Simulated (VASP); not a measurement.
# F (P-1) in VASP: further runs, part 2 of 2

VASP 6.6.1.

### 4 Single point, PBE+D3(BJ)

This run uses another cell than the first one, of 18.08 Å³/atom.

The input, INCAR:

```
  ALGO = Normal
  EDIFF = 1E-6
  ENCUT = 520
  GGA = PE
  ISIF = 2
  ISMEAR = 0
  IVDW = 12
  LASPH = True
  LCHARG = False
  LREAL = False
  LWAVE = False
  NBANDS = 38
  NELM = 100
  PREC = Accurate
  SIGMA = 0.02
```

The input, KPOINTS:

```
k-points
0
Gamma
  6 4 4
```

The input, POSCAR:

```
F
1.0
    3.5403189000      0.0000000000      0.0000000000
   -0.2638642000      6.3184221000      0.0000000000
   -0.1725385000     -0.1772526000      6.4670950000
F
8
Direct
    0.3953630000      0.1646240000      0.3524620000
    0.9463810000      0.7647310000      0.2680850000
    0.8972470000      0.2572130000      0.9303390000
    0.4308430000      0.6390330000      0.7000980000
    0.5691570000      0.3609670000      0.2999020000
    0.1027530000      0.7427870000      0.0696610000
    0.0536190000      0.2352690000      0.7319150000
    0.6046370000      0.8353760000      0.6475380000
```

Potentials or basis: VASP PAW PBE potentials, release 64 (F).

Run with:

```
$ cat potpaw_PBE.64/F/POTCAR > POTCAR
$ mpirun -np 1 vasp_std > vasp.out
```

OUTCAR:

```text
EDIFF = 1E-6
   ENCUT = 520
   GGA = PE
   ISIF = 2
   ISMEAR = 0
   IVDW = 12
   LASPH = True
   LREAL = False
   NELM = 100
   PREC = Accurate
 IVDW          = 12

 ion  position               nearest neighbor table
   1  0.395  0.165  0.352-   5 1.42
   2  0.946  0.765  0.268-   6 1.42
   3  0.897  0.257  0.930-   7 1.42
   4  0.431  0.639  0.700-   8 1.42
   5  0.569  0.361  0.300-   1 1.42
   6  0.103  0.743  0.070-   2 1.42
   7  0.054  0.235  0.732-   3 1.42
   8  0.605  0.835  0.648-   4 1.42

  LATTYP: Found a triclinic cell.
 ALAT       =     7.1174161909
 B/A-ratio  =     0.4974163102
 C/A-ratio  =     0.9092940214
 COS(alpha) =     0.0266599494
 COS(beta)  =     0.0365864921
 COS(gamma) =     0.4603432780

  Lattice vectors:

 A1 = (   3.2764547000,   6.3184221000,   0.0000000000)
 A2 = (   3.5403189000,   0.0000000000,   0.0000000000)
 A3 = (   0.1725385000,   0.1772526000,  -6.4670950000)

Analysis of symmetry for initial positions (statically):
=====================================================================
 Subroutine PRICEL returns:
[... 190 lines left out ...]

 k-point     1 :       0.0000    0.0000    0.0000
  band No.  band energies     occupation
      1     -30.5460      2.00000
      2     -30.4961      2.00000
      3     -30.3852      2.00000
      4     -30.3732      2.00000
      5     -24.2713      2.00000
      6     -24.2257      2.00000
[... 973 lines left out ...]
     37       8.2530      0.00000
     38       8.6277      0.00000

 [... further k-points ...]

------------------------ aborting loop because EDIFF is reached ----------------------------------------

 Edisp (eV)   -0.20102

 E8    (eV) :    -0.0431

  FORCE on cell =-STRESS in cart. coord.  units (eV):
  Direction    XX          YY          ZZ          XY          YZ          ZX
  --------------------------------------------------------------------------------------
  -------------------------------------------------------------------------------------
  Total      -0.06343     0.37058     0.50841     0.34539    -0.17252    -0.49755
  in kB      -0.70247     4.10426     5.63070     3.82524    -1.91071    -5.51043
  external pressure =        3.01 kB  Pullay stress =        0.00 kB

 VOLUME and BASIS-vectors are now :
 -----------------------------------------------------------------------------
  energy-cutoff  :      520.00
  volume of cell :      144.66
      direct lattice vectors                 reciprocal lattice vectors
     3.540318900  0.000000000  0.000000000     0.282460430  0.011795856  0.007859193
    -0.263864200  6.318422100  0.000000000     0.000000000  0.158267362  0.004337852
    -0.172538500 -0.177252600  6.467095000     0.000000000  0.000000000  0.154628933

 POSITION                                       TOTAL-FORCE (eV/Angst)
 -----------------------------------------------------------------------------------
      1.29546      0.97769      2.27941        -0.153341     -0.331125      0.092061
      3.10245      4.78437      1.73373        -0.153867      0.027239      0.331716
      2.94815      1.46028      6.01659        -0.154259      0.027280      0.332770
      1.23591      3.91359      4.52760        -0.153687     -0.331052      0.093909
      1.86801      2.22758      1.93949         0.153687      0.331052     -0.093909
      0.15576      4.68089      0.45050         0.154259     -0.027280     -0.332770
      0.00147      1.35680      4.73336         0.153867     -0.027239     -0.331716
      1.80846      5.16348      4.18769         0.153341      0.331125     -0.092061
 -----------------------------------------------------------------------------------
    total drift:                               -0.000000      0.000000     -0.000000

  FREE ENERGIE OF THE ION-ELECTRON SYSTEM (eV)
  ---------------------------------------------------
  free  energy   TOTEN  =       -14.8172644421 eV

  energy  without entropy=      -14.8172644421  energy(sigma->0) =      -14.81726444
```

stdout:

```text
POSCAR found type information on POSCAR F
 POSCAR found :  1 types and       8 ions
 scaLAPACK will be used
 LDA part: xc-table for (Slater+PW92), standard interpolation
 POSCAR, INCAR and KPOINTS ok, starting setup
 FFT: planning ... GRIDC
 FFT: planning ... GRID_SOFT
 FFT: planning ... GRID
 WAVECAR not read
 entering main loop
```

Wall time 80 s (1 thread of Intel Xeon 6975P-C (Granite Rapids), shared host); peak memory 0.34 GiB.

Results:

```yaml
Free_energy: -14.8173 eV
Pressure: 0.3 GPa
Largest_force: 0.377 eV/Å
Band_gap_on_the_k_mesh: 3.09 eV
Dispersion_energy_per_atom: -0.025 eV
```

Forces on the atoms (eV/Å):
```
F   -0.153 -0.331  0.092
F   -0.154  0.027  0.332
F   -0.154  0.027  0.333
F   -0.154 -0.331  0.094
F    0.154  0.331 -0.094
F    0.154 -0.027 -0.333
F    0.154 -0.027 -0.332
F    0.153  0.331 -0.092
```

Stress tensor (GPa, compression positive):
```
-0.07  0.38 -0.55
 0.38  0.41 -0.19
-0.55 -0.19  0.56
```

A k mesh can miss the band edges.

### 5 Relaxation of shape and atoms at fixed volume, PBE+D3(BJ) (19.17 Å³/atom)

This run uses another cell than the first one, of 19.17 Å³/atom.

The input, INCAR:

```
SYSTEM = F
PREC = Accurate
ENCUT = 600
EDIFF = 1E-6
ISMEAR = 0
SIGMA = 0.02
LREAL = .FALSE.
LASPH = .TRUE.
NELM = 80
ALGO = Normal
ISIF = 4
LWAVE = .FALSE.
LCHARG = .FALSE.
GGA = PE
IVDW = 12
IBRION = 2
NSW = 50
EDIFFG = -0.01
```

The input, KPOINTS:

```
regular mesh
0
G
  6 4 4
  0 0 0
```

The input, POSCAR:

```
F
1.0
    3.6041469825      0.0201069721     -0.0243966860
   -0.2327363851      6.4096501936     -0.0457009102
   -0.2212212615     -0.2294711640      6.6397147475
F
8
Direct
    0.4037985534      0.1656688434      0.3573758406
    0.9437872366      0.7596652967      0.2642343488
    0.9037248974      0.2569841633      0.9310266508
    0.4251046255      0.6427616329      0.6996439733
    0.5748953745      0.3572383671      0.3003560267
    0.0962751026      0.7430158367      0.0689733492
    0.0562127634      0.2403347033      0.7357656512
    0.5962014466      0.8343311566      0.6426241594
```

Potentials or basis: VASP PAW PBE potentials, release 64 (F).

Run with:

```
$ cat potpaw_PBE.64/F/POTCAR > POTCAR
$ mpirun -np 1 vasp_std > vasp.out
```

OUTCAR:

```text
SYSTEM = F
   PREC = Accurate
   ENCUT = 600
   EDIFF = 1E-6
   ISMEAR = 0
   LREAL = .FALSE.
   LASPH = .TRUE.
   NELM = 80
   ISIF = 4
   GGA = PE
   IVDW = 12
   IBRION = 2
   NSW = 50
   EDIFFG = -0.01
 IVDW          = 12

 ion  position               nearest neighbor table
   1  0.404  0.166  0.357-   5 1.43
   2  0.944  0.760  0.264-   6 1.43
   3  0.904  0.257  0.931-   7 1.43
   4  0.425  0.643  0.700-   8 1.43
   5  0.575  0.357  0.300-   1 1.43
   6  0.096  0.743  0.069-   2 1.43
   7  0.056  0.240  0.736-   3 1.43
   8  0.596  0.834  0.643-   4 1.43

  LATTYP: Found a triclinic cell.
 ALAT       =     7.4330648358
 B/A-ratio  =     0.4848989909
 C/A-ratio  =     0.8629060991
 COS(alpha) =     0.0306610380
[... 195 lines left out ...]
  free energy    TOTEN  =       -14.64727611 eV

  energy without entropy =      -14.64727611  energy(sigma->0) =      -14.64727611

------------------------ aborting loop because EDIFF is reached ----------------------------------------

 Edisp (eV)   -0.18686

 E8    (eV) :    -0.0398
[... 83 lines left out ...]
--------------------------------------- Ionic step        3  -------------------------------------------

 number of electron      56.0000041 magnetization

 Free energy of the ion-electron system (eV)
  ---------------------------------------------------
  ext. energy  EPLUGINS =         0.00000000
  ---------------------------------------------------
  free energy    TOTEN  =       -14.64834140 eV

  energy without entropy =      -14.64834140  energy(sigma->0) =      -14.64834140

 E-fermi :  -5.8647     XC(G=0):  -6.8650

 val. band max:       -6.0056542483   @ k =   0.0000   0.5000   0.0000
 cond. band min:      -3.0067474707   @ k =   0.0000   0.5000   0.0000
 fundamental gap:      2.9989067776
 Fermi energy:        -5.8646656565

 k-point     1 :       0.0000    0.0000    0.0000
  band No.  band energies     occupation
      1     -30.6168      2.00000
      2     -30.5762      2.00000
      3     -30.4764      2.00000
      4     -30.4695      2.00000
      5     -24.5294      2.00000
      6     -24.4945      2.00000
[... 853 lines left out ...]
     32      -2.5926      0.00000
     33       6.0788      0.00000

 [... further k-points ...]

------------------------ aborting loop because EDIFF is reached ----------------------------------------

 Edisp (eV)   -0.18678

 E8    (eV) :    -0.0397
[... 31 lines left out ...]
  FREE ENERGIE OF THE ION-ELECTRON SYSTEM (eV)
  ---------------------------------------------------
  free  energy   TOTEN  =       -14.8351225874 eV

  energy  without entropy=      -14.8351225874  energy(sigma->0) =      -14.83512259

 reached required accuracy - stopping structural energy minimisation
```

It took 7.8 min on 1 thread of Oxide Virtual Turin-like, shared host; peak memory 0.39 GiB.

Results:

```
Free energy                  : -14.8351 eV
Energy gained by relaxing    : 0.1 meV/atom
Ionic steps                  : 3
Pressure after relaxing      : -0.5 GPa
Largest force after relaxing : 0.008 eV/Å
Band gap on the k mesh       : 3.00 eV
Dispersion energy per atom   : -0.023 eV
```

Forces on the atoms (eV/Å):
```
F   -0.002 -0.005  0.004
F   -0.005 -0.003  0.006
F   -0.003  0.000  0.006
F   -0.004 -0.005  0.004
F    0.004  0.005 -0.004
F    0.003  0.000 -0.006
F    0.005  0.003 -0.006
F    0.002  0.005 -0.004
```

The path:
```
step  energy change (eV)  largest force (eV/Å)  pressure (GPa)  volume (Å³)
   1              0.0000                0.1290           -0.79       153.34
   2              0.0055                0.3699            0.13       153.34
   3             -0.0010                0.0082           -0.54       153.34
```

Final structure:
```
F
1.0
     3.60519    0.01917   -0.02283
    -0.23448    6.40922   -0.04503
    -0.21836   -0.22861    6.63814
F
8
Direct
  0.40398 0.16587 0.35732
  0.94396 0.75964 0.26399
  0.90391 0.25696 0.93079
  0.42528 0.64297 0.69959
  0.57472 0.35703 0.30041
  0.09609 0.74304 0.06921
  0.05604 0.24036 0.73601
  0.59602 0.83413 0.64268
```

A k mesh can miss the band edges.

### 6 Overview

| task | cell | cutoff (eV) | smearing | gap on the mesh (eV) | pressure (GPa) | largest force (eV/Å) |
| --- | --- | --- | --- | --- | --- | --- |
| single point | a = 3.489, b = 6.244, c = 6.456 Å, angles 92.2, 92.7, 91.5°, 8 atoms, atomic positions A | 520 | gaussian 0.02 eV | 3.06 | 0.4 | 0.37 |
| single point | a = 3.540, b = 6.324, c = 6.472 Å, angles 91.5, 91.5, 92.4°, 8 atoms, atomic positions B | 520 | gaussian 0.1 eV | 3.09 | 0.3 | 0.38 |
| single point | a = 3.540, b = 6.324, c = 6.472 Å, angles 91.5, 91.5, 92.4°, 8 atoms, atomic positions B | 520 | gaussian 0.02 eV | 3.09 | 0.3 | 0.38 |
| relaxation of shape and atoms at fixed volume | relaxed from a = 3.604, b = 6.414, c = 6.647 Å, angles 92.3, 92.3, 91.8°, 8 atoms, atomic positions C | 600 | gaussian 0.02 eV | 3.00 | -0.5 | 0.01 |

Alike in all rows: level PBE+D3(BJ); potentials or basis VASP PAW PBE potentials, release 64 (F); no spin polarisation; k mesh 6 × 4 × 4.

Absolute energies hang on the potentials; compare differences alone.
